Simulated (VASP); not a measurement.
# Al4FeCo3 in VASP: a series of runs

Al4FeCo3 is run at these levels: PBE; tasks: single point.

All numbers are computed with VASP 6.6.1; they aren't measurements. Logs are shortened: lines on timing, memory, paths and dates and some standing lists are left out, and cuts for length are marked.

## (1) The cell of the first run

Symmetry: P4/mmm, No. 123, tetragonal system. Conventional cell: a = 5.708 Å, b = 5.708 Å, c = 2.857 Å, α = 90.00°, β = 90.00°, γ = 90.00°. Al (site symmetry m2m) has 2 Fe at 2.46 Å and 6 Co at 2.47 to 2.49 Å and 6 Al at 2.83 to 2.88 Å within 3.2 Å. Fe (site symmetry 4/mmm) has 8 Al at 2.46 Å and 4 Co at 2.85 Å and 2 Fe at 2.86 Å within 3.2 Å. Within 3.3 Å of Co (site symmetry mmm) lie 8 Al at 2.47 Å and 2 Fe at 2.85 Å and 4 Co at 2.85 to 2.86 Å. Within 3.3 Å of Co (site symmetry 4/mmm) lie 8 Al at 2.49 Å and 6 Co at 2.85 to 2.86 Å.

## (2) Single point, PBE

INCAR

```
ALGO     = Normal         # electronic algorithm
EDIFF    = 1E-7           # SCF threshold, eV
ENCUT    = 520            # plane-wave cutoff, eV
GGA      = PE             # functional
ISIF     = 2              # what is computed and relaxed
ISMEAR   = 0              # smearing method
LASPH    = True           # aspherical terms in the spheres
LCHARG   = True           # write CHGCAR
LELF     = True           # ELF
LREAL    = False          # projectors in reciprocal space
LVHAR    = True         
LWAVE    = False          # write WAVECAR
NBANDS   = 34             # bands
NELM     = 80             # most SCF steps
PREC     = Accurate       # precision mode
SIGMA    = 0.1            # smearing width, eV
```

KPOINTS

```
k-points
0
Gamma
  4 4 6
```

POSCAR

```
Al4FeCo3
1.0
    5.7084663000      0.0000000000      0.0000000000
    0.0000000000      5.7084663000      0.0000000000
    0.0000000000      0.0000000000      2.8574821000
Al Fe Co
4 1 3
Direct
    0.7475010000      0.7475010000      0.0000000000
    0.7475010000      0.2524990000      0.0000000000
    0.2524990000      0.7475010000      0.0000000000
    0.2524990000      0.2524990000      0.0000000000
    0.5000000000      0.5000000000      0.5000000000
    0.5000000000      0.0000000000      0.5000000000
    0.0000000000      0.5000000000      0.5000000000
    0.0000000000      0.0000000000      0.5000000000
```

Potentials or basis: VASP PAW PBE potentials, release 64 (Al, Fe, Co).

Launch:

```console
> cat potpaw_PBE.64/Al/POTCAR potpaw_PBE.64/Fe/POTCAR potpaw_PBE.64/Co/POTCAR > POTCAR
> mpirun -np 1 vasp_std > vasp.out
```

OUTCAR:

```text
EDIFF = 1E-7
   ENCUT = 520
   GGA = PE
   ISIF = 2
   ISMEAR = 0
   LASPH = True
   LREAL = False
   NELM = 80
   PREC = Accurate

 ion  position               nearest neighbor table
   1  0.748  0.748  0.000-   5 2.46   5 2.46   7 2.47   6 2.47   6 2.47   7 2.47   8 2.49   8 2.49
                             2 2.83   3 2.83   3 2.88   2 2.88
   2  0.748  0.252  0.000-   5 2.46   5 2.46   7 2.47   6 2.47   6 2.47   7 2.47   8 2.49   8 2.49
                             1 2.83   4 2.83   4 2.88   1 2.88
   3  0.252  0.748  0.000-   5 2.46   5 2.46   7 2.47   6 2.47   6 2.47   7 2.47   8 2.49   8 2.49
                             1 2.83   4 2.83   4 2.88   1 2.88
   4  0.252  0.252  0.000-   5 2.46   5 2.46   7 2.47   6 2.47   6 2.47   7 2.47   8 2.49   8 2.49
                             2 2.83   3 2.83   3 2.88   2 2.88
   5  0.500  0.500  0.500-   1 2.46   2 2.46   3 2.46   4 2.46   1 2.46   2 2.46   3 2.46   4 2.46
                             6 2.85   7 2.85   6 2.85   7 2.85
   6  0.500  0.000  0.500-   1 2.47   2 2.47   3 2.47   4 2.47   1 2.47   2 2.47   3 2.47   4 2.47
                             5 2.85   8 2.85   5 2.85   8 2.85
   7  0.000  0.500  0.500-   1 2.47   2 2.47   3 2.47   4 2.47   1 2.47   2 2.47   3 2.47   4 2.47
                             5 2.85   8 2.85   8 2.85   5 2.85
   8  0.000  0.000  0.500-   1 2.49   2 2.49   3 2.49   4 2.49   1 2.49   2 2.49   3 2.49   4 2.49
                             6 2.85   7 2.85   7 2.85   6 2.85

  LATTYP: Found a simple tetragonal cell.
 ALAT       =     5.7084663000
 C/A-ratio  =     0.5005691459

  Lattice vectors:

 A1 = (   5.7084663000,   0.0000000000,   0.0000000000)
 A2 = (   0.0000000000,   5.7084663000,   0.0000000000)
 A3 = (   0.0000000000,   0.0000000000,   2.8574821000)

Analysis of symmetry for initial positions (statically):
=====================================================================
 Subroutine PRICEL returns:
 Original cell was already a primitive cell.

 Routine SETGRP: Setting up the symmetry group for a
 simple tetragonal supercell.

 Subroutine GETGRP returns: Found 16 space group operations
 (whereof 16 operations were pure point group operations)
 out of a pool of 16 trial point group operations.

The static configuration has the point symmetry D_4h.

Analysis of symmetry for dynamics (positions and initial velocities):
=====================================================================
 Subroutine PRICEL returns:
 Original cell was already a primitive cell.

 Routine SETGRP: Setting up the symmetry group for a
 simple tetragonal supercell.

 Subroutine GETGRP returns: Found 16 space group operations
 (whereof 16 operations were pure point group operations)
 out of a pool of 16 trial point group operations.

The dynamic configuration has the point symmetry D_4h.

 Subroutine INISYM returns: Found 16 space group operations
 (whereof 16 operations are pure point group operations),
 and found     1 'primitive' translations

----------------------------------------------------------------------------------------

                                     Primitive cell

  volume of cell :      93.1156

  direct lattice vectors                    reciprocal lattice vectors
     5.708466300  0.000000000  0.000000000     0.175178401  0.000000000  0.000000000
     0.000000000  5.708466300  0.000000000     0.000000000  0.175178401  0.000000000
     0.000000000  0.000000000  2.857482100     0.000000000  0.000000000  0.349958448

  length of vectors
     5.708466300  5.708466300  2.857482100     0.175178401  0.175178401  0.349958448

  position of ions in fractional coordinates (direct lattice)
     0.747501000  0.747501000  0.000000000
     0.747501000  0.252499000  0.000000000
     0.252499000  0.747501000  0.000000000
     0.252499000  0.252499000  0.000000000
     0.500000000  0.500000000  0.500000000
     0.500000000  0.000000000  0.500000000
     0.000000000  0.500000000  0.500000000
     0.000000000  0.000000000  0.500000000

  ion indices of the primitive-cell ions
   primitive index   ion index
                 1           1
                 2           2
                 3           3
                 4           4
                 5           5
                 6           6
                 7           7
                 8           8

----------------------------------------------------------------------------------------

 KPOINTS: k-points

Automatic generation of k-mesh.
 Grid dimensions read from file:
 generate k-points for:    4    4    6

 Generating k-lattice:

  Cartesian coordinates                     Fractional coordinates (reciprocal lattice)
     0.043794600  0.000000000  0.000000000     0.250000000  0.000000000  0.000000000
     0.000000000  0.043794600  0.000000000     0.000000000  0.250000000  0.000000000
     0.000000000  0.000000000  0.058326408     0.000000000  0.000000000  0.166666667

  Length of vectors
     0.043794600  0.043794600  0.058326408

  Shift w.r.t. Gamma in fractional coordinates (k-lattice)
     0.000000000  0.000000000  0.000000000

 Subroutine IBZKPT returns following result:
 ===========================================

 Found     24 irreducible k-points:

 Following reciprocal coordinates:
            Coordinates               Weight
  0.000000  0.000000  0.000000      1.000000
  0.250000  0.000000  0.000000      4.000000
  0.500000  0.000000  0.000000      2.000000
  0.250000  0.250000  0.000000      4.000000
  0.500000  0.250000  0.000000      4.000000
  0.500000  0.500000  0.000000      1.000000
[... 16 lines left out ...]
  0.500000  0.250000  0.500000      4.000000
  0.500000  0.500000  0.500000      1.000000
   k-points           NKPTS =     24   k-points in BZ     NKDIM =     24   number of bands    NBANDS=     34
   number of dos      NEDOS =    301   number of ions     NIONS =      8
   total plane-waves  NPLWV =  42336
   dimension x,y,z NGX =    42 NGY =   42 NGZ =   24
   dimension x,y,z NGXF=    84 NGYF=   84 NGZF=   48
   ions per type =               4   1   3
   NGX,Y,Z   is equivalent  to a cutoff of  12.23, 12.23, 13.96 a.u.
   NGXF,Y,Z  is equivalent  to a cutoff of  24.46, 24.46, 27.93 a.u.
 SYSTEM =  unknown system
   PREC   = accura    normal or accurate (medium, high low for compatibility)
   ISTART =      0    job   : 0-new  1-cont  2-samecut
   ICHARG =      2    charge: 1-file 2-atom 10-const
   ISPIN  =      1    spin polarized calculation?
   LNONCOLLINEAR =      F non collinear calculations
   LSORBIT =      F    spin-orbit coupling
   LASPH  =      T    aspherical Exc in radial PAW
   ENCUT  =  520.0 eV  38.22 Ry    6.18 a.u.  10.61 10.61  5.31*2*pi/ulx,y,z
   NELM   =     80;   NELMIN=  2; NELMDL= -5     # of ELM steps
   EDIFF  = 0.1E-06   stopping-criterion for ELM
   LREAL  =      F    real-space projection
   EDIFFG = 0.1E-05   stopping-criterion for IOM
   NSW    =      0    number of steps for IOM
   IBRION =     -1    ionic relax: 0-MD 1-quasi-New 2-CG
   NFREE  =      0    steps in history (QN), initial steepest desc. (CG)
   ISIF   =      2    stress and relaxation
   ISYM   =      2    0-nonsym 1-usesym 2-fastsym
   POTIM  = 0.5000    time-step for ionic-motion
   TEBEG  =    0.0;   TEEND  =   0.0 temperature during run
   PSTRESS=    0.0 pullay stress
   NELECT =      47.0000    total number of electrons
   NUPDOWN=      -1.0000    fix difference up-down
   EMIN   =  10.00;   EMAX   =-10.00  energy-range for DOS
   EFERMI =   0.00;   METHOD = LEGACY
   ISMEAR =     0;   SIGMA  =   0.10  broadening in eV -4-tet -1-fermi 0-gaus
   EFERMI_NEDOS =   21; number of points for ismear=-14 and -15
   IALGO  =     38    algorithm
   IMIX   =      4    mixing-type and parameters
     AMIX     =   0.40;   BMIX     =  1.00
     AMIX_MAG =   1.60;   BMIX_MAG =  1.00
  volume/ion in A,a.u.               =      11.64        78.55
  Fermi-wavevector in a.u.,A,eV,Ry     =   1.303467  2.463195 23.116649  1.699026
  Thomas-Fermi vector in A             =   2.434467
   LORBIT       =      0    0 simple, 1 ext, 2 COOP (PROOUT), +10 PAW based schemes
   GGA     = PE    functional components
   LHFCALC =     F    Hartree Fock is set to
   AEXX    =    0.0000 exact exchange contribution
   IVDW    =     0    specifies the selected vdW correction
   LEPSILON=     F    determine dielectric tensor
   LRPA    =     F    only Hartree local field effects (RPA)
 non-spin polarized calculation
 Gauss-broadening in eV      SIGMA  =   0.10
  energy-cutoff  :      520.00
  volume of cell :       93.12
 maximum number of plane-waves:      2536
   NGX = 21   NGY = 21   NGZ = 11

 number of electron      47.0000011 magnetization

 Free energy of the ion-electron system (eV)
  ---------------------------------------------------
  ext. energy  EPLUGINS =         0.00000000
  ---------------------------------------------------
  free energy    TOTEN  =       -48.75616877 eV

  energy without entropy =      -48.74168534  energy(sigma->0) =      -48.74892705

 E-fermi :   9.7551     XC(G=0): -12.2372

 val. band max:        9.7238553397   @ k =   0.0000   0.0000   0.0000
 cond. band min:       9.8205527069   @ k =   0.0000   0.0000   0.0000
 fundamental gap:      0.0966973672
 Fermi energy:         9.7550849663

 k-point     1 :       0.0000    0.0000    0.0000
  band No.  band energies     occupation
      1      -0.9771      2.00000
      2       3.2891      2.00000
      3       3.2891      2.00000
      4       3.3921      2.00000
      5       3.5426      2.00000
      6       4.7997      2.00000
[... 26 lines left out ...]
     33      18.4040      0.00000
     34      18.4040      0.00000

 k-point     2 :       0.2500    0.0000    0.0000
  band No.  band energies     occupation
      1      -0.6823      2.00000
      2       1.5760      2.00000
      3       3.4565      2.00000
      4       3.7602      2.00000
      5       4.4941      2.00000
      6       5.3048      2.00000
[... 26 lines left out ...]
     33      17.4181      0.00000
     34      18.4741      0.00000

 k-point     3 :       0.5000    0.0000    0.0000
  band No.  band energies     occupation
      1       0.1598      2.00000
      2       0.2136      2.00000
      3       3.8971      2.00000
      4       3.9325      2.00000
      5       4.5696      2.00000
      6       4.6434      2.00000
[... 26 lines left out ...]
     33      17.4992      0.00000
     34      17.5118      0.00000

 k-point     4 :       0.2500    0.2500    0.0000
  band No.  band energies     occupation
      1      -0.3906      2.00000
      2       1.8034      2.00000
      3       1.8705      2.00000
      4       3.6746      2.00000
      5       5.4499      2.00000
      6       5.5164      2.00000
[... 26 lines left out ...]
     33      16.5801      0.00000
     34      16.7941      0.00000

 k-point     5 :       0.5000    0.2500    0.0000
  band No.  band energies     occupation
      1       0.4406      2.00000
      2       0.4950      2.00000
      3       2.5543      2.00000
      4       2.6125      2.00000
      5       5.9281      2.00000
      6       5.9725      2.00000
[... 621 lines left out ...]
 k-point    22 :       0.2500    0.2500    0.5000
  band No.  band energies     occupation
      1       3.6042      2.00000
      2       4.0482      2.00000
      3       4.6309      2.00000
      4       4.6488      2.00000
      5       5.5889      2.00000
      6       6.0068      2.00000
[... 26 lines left out ...]
     33      14.2376      0.00000
     34      14.6879      0.00000

 k-point    23 :       0.5000    0.2500    0.5000
  band No.  band energies     occupation
      1       4.0444      2.00000
      2       4.0767      2.00000
      3       4.8280      2.00000
      4       4.8954      2.00000
      5       5.0522      2.00000
      6       5.0859      2.00000
[... 26 lines left out ...]
     33      15.5730      0.00000
     34      15.9053      0.00000

 k-point    24 :       0.5000    0.5000    0.5000
  band No.  band energies     occupation
      1       4.4890      2.00000
      2       4.4890      2.00000
      3       4.4942      2.00000
      4       4.5504      2.00000
      5       5.4986      2.00000
      6       5.4986      2.00000
[... 26 lines left out ...]
     33      16.1521      0.00000
     34      16.2083      0.00000

------------------------ aborting loop because EDIFF is reached ----------------------------------------

  FORCE on cell =-STRESS in cart. coord.  units (eV):
  Direction    XX          YY          ZZ          XY          YZ          ZX
  --------------------------------------------------------------------------------------
  -------------------------------------------------------------------------------------
  Total        0.0066707      0.0066707     -0.2998381      0.0000000      0.0000000      0.0000000
  in kB        0.1147780      0.1147780     -5.1591128      0.0000000      0.0000000      0.0000000
  external PRESSURE =      -1.6431856 kB  Pullay stress =       0.0000000 kB

 VOLUME and BASIS-vectors are now :
 -----------------------------------------------------------------------------
  energy-cutoff  :      520.00
  volume of cell :       93.12
      direct lattice vectors                 reciprocal lattice vectors
     5.708466300  0.000000000  0.000000000     0.175178401  0.000000000  0.000000000
     0.000000000  5.708466300  0.000000000     0.000000000  0.175178401  0.000000000
     0.000000000  0.000000000  2.857482100     0.000000000  0.000000000  0.349958448

 POSITION                                       TOTAL-FORCE (eV/Angst)
 -----------------------------------------------------------------------------------
      4.26708      4.26708      0.00000        -0.012330     -0.012330      0.000000
      4.26708      1.44138      0.00000        -0.012330      0.012330      0.000000
      1.44138      4.26708      0.00000         0.012330     -0.012330     -0.000000
      1.44138      1.44138      0.00000         0.012330      0.012330      0.000000
      2.85423      2.85423      1.42874         0.000000      0.000000      0.000000
      2.85423      0.00000      1.42874         0.000000      0.000000      0.000000
      0.00000      2.85423      1.42874         0.000000      0.000000      0.000000
      0.00000      0.00000      1.42874         0.000000      0.000000      0.000000
 -----------------------------------------------------------------------------------
    total drift:                                0.000000      0.000000      0.000000

  FREE ENERGIE OF THE ION-ELECTRON SYSTEM (eV)
  ---------------------------------------------------
  free  energy   TOTEN  =       -48.7561687719 eV

  energy  without entropy=      -48.7416853356  energy(sigma->0) =      -48.74892705
```

Run time: 60 s. Hardware: 1 thread of AMD EPYC 9R45 (Zen 5), shared host; peak memory 0.2 GiB.

Results:

| Item | Value |
| --- | --- |
| Free energy | -48.7562 eV |
| Pressure | -0.2 GPa |
| Largest force | 0.017 eV/Å |
| Band gap on the k mesh | zero (an odd number of electrons rules out a gap without spin polarisation) |

Forces in eV/Å, atoms in the order of the input:
```
Al  -0.012 -0.012  0.000
Al  -0.012  0.012  0.000
Al   0.012 -0.012  0.000
Al   0.012  0.012  0.000
Fe   0.000  0.000  0.000
Co   0.000  0.000  0.000
Co   0.000  0.000  0.000
Co   0.000  0.000  0.000
```

Caveat: the k points lie up to 0.37 Å⁻¹ apart, too coarse for converged energies and pressures of a metal; the run has no spin polarisation.

(Part 1 of 2 ends here.)
